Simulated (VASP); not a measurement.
# Ti (Fm-3m) in VASP: a series of runs

Ti is run at these levels: PBEsol; tasks: relaxation of cell and atoms, single point.

All numbers are computed with VASP 6.6.1; they aren't measurements. Logs are shortened: lines on timing, memory, paths and dates and some standing lists are left out, and cuts for length are marked.

## Step 1: The cell of the first run

Symmetry: Fm-3m, No. 225, cubic system. Conventional cell: a = 4.060 Å, b = 4.060 Å, c = 4.060 Å, α = 90.00°, β = 90.00°, γ = 90.00°. Within 3.8 Å of Ti (site symmetry m-3m) lie 12 Ti at 2.87 Å.

This isn't the form of Ti at room conditions, which is hcp.

## Step 2: Relaxation of cell and atoms, PBEsol

Input file INCAR:

```
SYSTEM = Ti
PREC = Accurate ; ENCUT = 500
EDIFF = 1E-7 ; ISMEAR = -1
SIGMA = 0.05 ; LREAL = .False.
LASPH = .True. ; NELM = 120
ALGO = Normal ; ISIF = 3
LWAVE = .False. ; LCHARG = .False.
GGA = PS ; IBRION = 2
NSW = 60 ; EDIFFG = -0.005
GGA_COMPAT = .False. ; NELMIN = 4
```

Input file KPOINTS:

```
Automatic mesh
0
Gamma
  17 17 17
  0 0 0
```

Input file POSCAR:

```
Ti
1.0
    0.0000000000      2.0300867896      2.0300867896
    2.0300867896      0.0000000000      2.0300867896
    2.0300867896      2.0300867896      0.0000000000
Ti
1
Direct
    0.0000000000      0.0000000000      0.0000000000
```

Potentials or basis: VASP PAW PBE potentials, release 64 (Ti_sv).

Launch:

```
$ cat potpaw_PBE.64/Ti_sv/POTCAR > POTCAR
$ mpirun -np 1 vasp_std > vasp.out
```

OUTCAR:

```text
SYSTEM = Ti
   PREC = Accurate
   ENCUT = 500
   EDIFF = 1E-7
   ISMEAR = -1
   LREAL = .False.
   LASPH = .True.
   NELM = 120
   ISIF = 3
   GGA = PS
   IBRION = 2
   NSW = 60
   EDIFFG = -0.005
   NELMIN = 4

 ion  position               nearest neighbor table
   1  0.000  0.000  0.000-

  LATTYP: Found a face centered cubic cell.
 ALAT       =     4.0601735792

  Lattice vectors:

 A1 = (   0.0000000000,   2.0300867896,   2.0300867896)
 A2 = (   2.0300867896,   0.0000000000,   2.0300867896)
 A3 = (   2.0300867896,   2.0300867896,   0.0000000000)

Analysis of symmetry for initial positions (statically):
=====================================================================
 Subroutine PRICEL returns:
 Original cell was already a primitive cell.

 Routine SETGRP: Setting up the symmetry group for a
 face centered cubic supercell.

 Subroutine GETGRP returns: Found 48 space group operations
 (whereof 48 operations were pure point group operations)
 out of a pool of 48 trial point group operations.

The static configuration has the point symmetry O_h .

Analysis of symmetry for dynamics (positions and initial velocities):
=====================================================================
 Subroutine PRICEL returns:
 Original cell was already a primitive cell.

 Routine SETGRP: Setting up the symmetry group for a
 face centered cubic supercell.

 Subroutine GETGRP returns: Found 48 space group operations
 (whereof 48 operations were pure point group operations)
 out of a pool of 48 trial point group operations.

The dynamic configuration has the point symmetry O_h .

 Subroutine INISYM returns: Found 48 space group operations
 (whereof 48 operations are pure point group operations),
 and found     1 'primitive' translations

----------------------------------------------------------------------------------------

                                     Primitive cell

  volume of cell :      16.7330

  direct lattice vectors                    reciprocal lattice vectors
     0.000000000  2.030086790  2.030086790    -0.246294889  0.246294889  0.246294889
     2.030086790  0.000000000  2.030086790     0.246294889 -0.246294889  0.246294889
     2.030086790  2.030086790  0.000000000     0.246294889  0.246294889 -0.246294889

  length of vectors
     2.870976271  2.870976271  2.870976271     0.426595261  0.426595261  0.426595261

  position of ions in fractional coordinates (direct lattice)
     0.000000000  0.000000000  0.000000000

  ion indices of the primitive-cell ions
   primitive index   ion index
                 1           1

----------------------------------------------------------------------------------------

 KPOINTS: Automatic mesh

Automatic generation of k-mesh.
 Grid dimensions read from file:
 generate k-points for:   17   17   17

 Generating k-lattice:

  Cartesian coordinates                     Fractional coordinates (reciprocal lattice)
    -0.014487935  0.014487935  0.014487935     0.058823529  0.000000000  0.000000000
     0.014487935 -0.014487935  0.014487935     0.000000000  0.058823529  0.000000000
     0.014487935  0.014487935 -0.014487935     0.000000000  0.000000000  0.058823529

  Length of vectors
     0.025093839  0.025093839  0.025093839

  Shift w.r.t. Gamma in fractional coordinates (k-lattice)
     0.000000000  0.000000000  0.000000000

 Subroutine IBZKPT returns following result:
 ===========================================

 Found    165 irreducible k-points:

 Following reciprocal coordinates:
            Coordinates               Weight
  0.000000  0.000000  0.000000      1.000000
  0.058824  0.000000  0.000000      8.000000
  0.117647  0.000000  0.000000      8.000000
  0.176471  0.000000  0.000000      8.000000
  0.235294  0.000000  0.000000      8.000000
  0.294118  0.000000  0.000000      8.000000
[... 16 lines left out ...]
 -0.176471  0.058824  0.000000     24.000000
 -0.117647  0.058824  0.000000     24.000000
 [... further k-points ...]
   k-points           NKPTS =    165   k-points in BZ     NKDIM =    165   number of bands    NBANDS=     10
   number of dos      NEDOS =    301   number of ions     NIONS =      1
   total plane-waves  NPLWV =  13824
   dimension x,y,z NGX =    24 NGY =   24 NGZ =   24
   dimension x,y,z NGXF=    48 NGYF=   48 NGZF=   48
   ions per type =               1
   NGX,Y,Z   is equivalent  to a cutoff of  13.90, 13.90, 13.90 a.u.
   NGXF,Y,Z  is equivalent  to a cutoff of  27.79, 27.79, 27.79 a.u.
 SYSTEM =  Ti
   PREC   = accura    normal or accurate (medium, high low for compatibility)
   ISTART =      0    job   : 0-new  1-cont  2-samecut
   ICHARG =      2    charge: 1-file 2-atom 10-const
   ISPIN  =      1    spin polarized calculation?
   LNONCOLLINEAR =      F non collinear calculations
   LSORBIT =      F    spin-orbit coupling
   LASPH  =      T    aspherical Exc in radial PAW
   ENCUT  =  500.0 eV  36.75 Ry    6.06 a.u.   5.23  5.23  5.23*2*pi/ulx,y,z
   NELM   =    120;   NELMIN=  4; NELMDL= -5     # of ELM steps
   EDIFF  = 0.1E-06   stopping-criterion for ELM
   LREAL  =      F    real-space projection
   EDIFFG = -.5E-02   stopping-criterion for IOM
   NSW    =     60    number of steps for IOM
   IBRION =      2    ionic relax: 0-MD 1-quasi-New 2-CG
   NFREE  =      1    steps in history (QN), initial steepest desc. (CG)
   ISIF   =      3    stress and relaxation
   ISYM   =      2    0-nonsym 1-usesym 2-fastsym
   POTIM  = 0.5000    time-step for ionic-motion
   TEBEG  =    0.0;   TEEND  =   0.0 temperature during run
   PSTRESS=    0.0 pullay stress
   NELECT =      12.0000    total number of electrons
   NUPDOWN=      -1.0000    fix difference up-down
   EMIN   =  10.00;   EMAX   =-10.00  energy-range for DOS
   EFERMI =   0.00;   METHOD = LEGACY
   ISMEAR =    -1;   SIGMA  =   0.05  broadening in eV -4-tet -1-fermi 0-gaus
   EFERMI_NEDOS =   21; number of points for ismear=-14 and -15
   IALGO  =     38    algorithm
   IMIX   =      4    mixing-type and parameters
     AMIX     =   0.40;   BMIX     =  1.00
     AMIX_MAG =   1.60;   BMIX_MAG =  1.00
  volume/ion in A,a.u.               =      16.73       112.92
  Fermi-wavevector in a.u.,A,eV,Ry     =   1.465359  2.769127 29.215469  2.147276
  Thomas-Fermi vector in A             =   2.581225
   LORBIT       =      0    0 simple, 1 ext, 2 COOP (PROOUT), +10 PAW based schemes
   GGA     = PS    functional components
   LHFCALC =     F    Hartree Fock is set to
   AEXX    =    0.0000 exact exchange contribution
   IVDW    =     0    specifies the selected vdW correction
   LEPSILON=     F    determine dielectric tensor
   LRPA    =     F    only Hartree local field effects (RPA)
 conjugate gradient relaxation of ions
 non-spin polarized calculation
  energy-cutoff  :      500.00
  volume of cell :       16.73
 maximum number of plane-waves:       444
 NGX is ok and might be reduce to    24

--------------------------------------- Ionic step        1  -------------------------------------------

 number of electron      12.0000002 magnetization

 Free energy of the ion-electron system (eV)
  ---------------------------------------------------
  ext. energy  EPLUGINS =         0.00000000
  ---------------------------------------------------
  free energy    TOTEN  =        -8.29004727 eV

  energy without entropy =       -8.27639981  energy(sigma->0) =       -8.28322354

------------------------ aborting loop because EDIFF is reached ----------------------------------------

  FORCE on cell =-STRESS in cart. coord.  units (eV):
  Direction    XX          YY          ZZ          XY          YZ          ZX
  --------------------------------------------------------------------------------------
  -------------------------------------------------------------------------------------
  Total       -0.0694044     -0.0694044     -0.0694044     -0.0000000      0.0000000     -0.0000000
  in kB       -6.6454413     -6.6454413     -6.6454413     -0.0000000      0.0000000     -0.0000000
  external PRESSURE =      -6.6454413 kB  Pullay stress =       0.0000000 kB
[... 55 lines left out ...]
  energy  without entropy=       -8.2766874951  energy(sigma->0) =       -8.28341367

--------------------------------------- Ionic step        3  -------------------------------------------

 number of electron      12.0000001 magnetization

 Free energy of the ion-electron system (eV)
  ---------------------------------------------------
  ext. energy  EPLUGINS =         0.00000000
  ---------------------------------------------------
  free energy    TOTEN  =        -8.29024771 eV

  energy without entropy =       -8.27671169  energy(sigma->0) =       -8.28347970

 E-fermi :   8.5623     XC(G=0): -11.8432

 val. band max:        8.5603866060   @ k =  -0.2353   0.0588   0.0000
 cond. band min:       8.5689660925   @ k =  -0.1765   0.1176   0.0000
 fundamental gap:      0.0085794865
 Fermi energy:         8.5623372316

 k-point     1 :       0.0000    0.0000    0.0000
  band No.  band energies     occupation
      1     -47.8490      2.00000
      2     -23.7490      2.00000
      3     -23.7490      2.00000
      4     -23.7490      2.00000
      5       2.3589      2.00000
      6       9.4592      0.00000
      7       9.4592      0.00000
      8       9.4592      0.00000
      9      11.1819      0.00000
     10      11.1819      0.00000
[... 287 lines left out ...]
 k-point    24 :      -0.1176    0.0588    0.0000
  band No.  band energies     occupation
      1     -47.8194      2.00000
      2     -23.9016      2.00000
      3     -23.7872      2.00000
      4     -23.7612      2.00000
      5       3.0750      2.00000
      6       9.0346      0.00016
      7       9.6874      0.00000
      8       9.6996      0.00000
      9      10.8990      0.00000
     10      11.2198      0.00000

 [... further k-points ...]

------------------------ aborting loop because EDIFF is reached ----------------------------------------

  FORCE on cell =-STRESS in cart. coord.  units (eV):
  Direction    XX          YY          ZZ          XY          YZ          ZX
  --------------------------------------------------------------------------------------
  -------------------------------------------------------------------------------------
  Total       -0.0002408     -0.0002408     -0.0002408     -0.0000000     -0.0000000     -0.0000000
  in kB       -0.0231941     -0.0231941     -0.0231941     -0.0000000     -0.0000000     -0.0000000
  external PRESSURE =      -0.0231941 kB  Pullay stress =       0.0000000 kB
[... 16 lines left out ...]
  FREE ENERGIE OF THE ION-ELECTRON SYSTEM (eV)
  ---------------------------------------------------
  free  energy   TOTEN  =        -8.2902477056 eV

  energy  without entropy=       -8.2767116889  energy(sigma->0) =       -8.28347970

 reached required accuracy - stopping structural energy minimisation
```

Wall time 44 s (1 thread of Intel Xeon 8481C, shared host); peak memory 0.16 GiB.

What came out:

| Quantity | Value |
| --- | --- |
| Free energy | -8.2902 eV |
| Relaxed volume | 16.64 Å³/atom |
| Relaxed cell | a = 2.865 Å, b = 2.865 Å, c = 2.865 Å, α = 60.00°, β = 60.00°, γ = 60.00° |
| Space group after relaxing (to 0.1 Å) | Fm-3m (No. 225) |
| Energy gained by relaxing | 0.2 meV/atom |
| Ionic steps | 3 |
| Pressure after relaxing | 0.0 GPa |
| Band gap on the k mesh | zero (bands 6 and 7 overlap by 1.39 eV) |

Step by step:
```
step  energy change (eV)  largest force (eV/Å)  pressure (GPa)  volume (Å³)
   1              0.0000                0.0000           -0.66        16.73
   2             -0.0001                0.0000            0.48        16.57
   3             -0.0002                0.0000            0.00        16.64
```

Final structure:
```xyz
1
Lattice="0.0000 2.0262 2.0262 2.0262 0.0000 2.0262 2.0262 2.0262 0.0000" Properties=species:S:1:pos:R:3 pbc="T T T"
Ti    0.0000    0.0000    0.0000
```

Caveat: the PAW data sets were made with another functional, which shifts forces and pressure a little.

## Step 3: Single point, PBEsol (15.12 Å³/atom)

This run uses another cell than the first one, of 15.12 Å³/atom.

Input file INCAR:

```
PREC = Accurate ; ENCUT = 500
EDIFF = 1E-6 ; ISMEAR = -1
SIGMA = 0.05 ; LREAL = False
LASPH = True ; NELM = 120
ALGO = Normal ; ISIF = 2
LWAVE = False ; LCHARG = False
GGA = PS ; NBANDS = 12
GGA_COMPAT = False
```

Input file KPOINTS:

```
Automatic mesh
0
Gamma
  17 17 17
```

Input file POSCAR:

```
Ti
1.0
    0.0000000000      1.9624807823      1.9624807823
    1.9624807823      0.0000000000      1.9624807823
    1.9624807823      1.9624807823      0.0000000000
Ti
1
Direct
    0.0000000000      0.0000000000      0.0000000000
```

Potentials or basis: VASP PAW PBE potentials, release 64 (Ti_sv).

Launch:

```
$ cat potpaw_PBE.64/Ti_sv/POTCAR > POTCAR
$ mpirun -np 1 vasp_std > vasp.out
```

OUTCAR:

```text
PREC = Accurate
   ENCUT = 500
   EDIFF = 1E-6
   ISMEAR = -1
   LREAL = False
   LASPH = True
   NELM = 120
   ISIF = 2
   GGA = PS

 ion  position               nearest neighbor table
   1  0.000  0.000  0.000-

  LATTYP: Found a face centered cubic cell.
 ALAT       =     3.9249615646

  Lattice vectors:

 A1 = (   0.0000000000,   1.9624807823,   1.9624807823)
 A2 = (   1.9624807823,   0.0000000000,   1.9624807823)
[... 528 lines left out ...]
      2     -22.5735      2.00000
      3     -22.4166      2.00000
      4     -22.3811      2.00000
      5       4.0330      2.00000
      6      10.1148      0.00022
      7      10.8572      0.00000
      8      10.8672      0.00000
      9      12.2292      0.00000
     10      12.6003      0.00000
     11      26.3209      0.00000
     12      27.5716      0.00000

 [... further k-points ...]
[... 5 lines left out ...]
  --------------------------------------------------------------------------------------
  -------------------------------------------------------------------------------------
  Total        1.2075982      1.2075982      1.2075982      0.0000000     -0.0000000      0.0000000
  in kB      127.9931716    127.9931716    127.9931716      0.0000000     -0.0000000      0.0000000
  external PRESSURE =     127.9931716 kB  Pullay stress =       0.0000000 kB

 VOLUME and BASIS-vectors are now :
 -----------------------------------------------------------------------------
  energy-cutoff  :      500.00
  volume of cell :       15.12
      direct lattice vectors                 reciprocal lattice vectors
     0.000000000  1.962480782  1.962480782    -0.254779565  0.254779565  0.254779565
     1.962480782  0.000000000  1.962480782     0.254779565 -0.254779565  0.254779565
     1.962480782  1.962480782  0.000000000     0.254779565  0.254779565 -0.254779565

 POSITION                                       TOTAL-FORCE (eV/Angst)
 -----------------------------------------------------------------------------------
      0.00000      0.00000      0.00000         0.000000      0.000000      0.000000
 -----------------------------------------------------------------------------------
    total drift:                                0.000000      0.000000     -0.000000

  FREE ENERGIE OF THE ION-ELECTRON SYSTEM (eV)
  ---------------------------------------------------
  free  energy   TOTEN  =        -8.2325088749 eV

  energy  without entropy=       -8.2208517108  energy(sigma->0) =       -8.22668029
```

OSZICAR:

```text
N       E                     dE             d eps       ncg     rms          rms(c)
DAV:   1     0.831526229249E+02    0.83153E+02   -0.64096E+03  3984   0.121E+03
DAV:   2    -0.526227023889E+01   -0.88415E+02   -0.85811E+02  4040   0.291E+02
DAV:   3    -0.905643125582E+01   -0.37942E+01   -0.37546E+01  5268   0.626E+01
DAV:   4    -0.913780628522E+01   -0.81375E-01   -0.81279E-01  4576   0.811E+00
DAV:   5    -0.913977641215E+01   -0.19701E-02   -0.19701E-02  4620   0.109E+00    0.101E+01
DAV:   6    -0.822943355321E+01    0.91034E+00   -0.18190E+00  4352   0.207E+01    0.287E+00
DAV:   7    -0.821739890948E+01    0.12035E-01   -0.12524E-01  4892   0.430E+00    0.145E+00
DAV:   8    -0.823227047584E+01   -0.14872E-01   -0.49968E-02  4080   0.267E+00    0.180E-01
DAV:   9    -0.823240874500E+01   -0.13827E-03   -0.46378E-03  4924   0.751E-01    0.106E-01
DAV:  10    -0.823252956917E+01   -0.12082E-03   -0.35374E-04  4220   0.208E-01    0.242E-02
DAV:  11    -0.823250924576E+01    0.20323E-04   -0.30958E-05  4720   0.658E-02    0.934E-03
DAV:  12    -0.823250887492E+01    0.37084E-06   -0.97220E-07  3700   0.121E-02
   1 F= -.82325089E+01 E0= -.82266803E+01  d E =-.116572E-01
```

Wall time 17 s (1 thread of Intel Xeon 8481C, shared host); peak memory 0.14 GiB.

What came out:

* Free energy: -8.2325 eV
* Pressure: 12.8 GPa
* Band gap on the k mesh: zero (bands 6 and 7 overlap by 1.47 eV)

Caveat: the cell stands under pressure; the PAW data sets were made with another functional, which shifts forces and pressure a little.
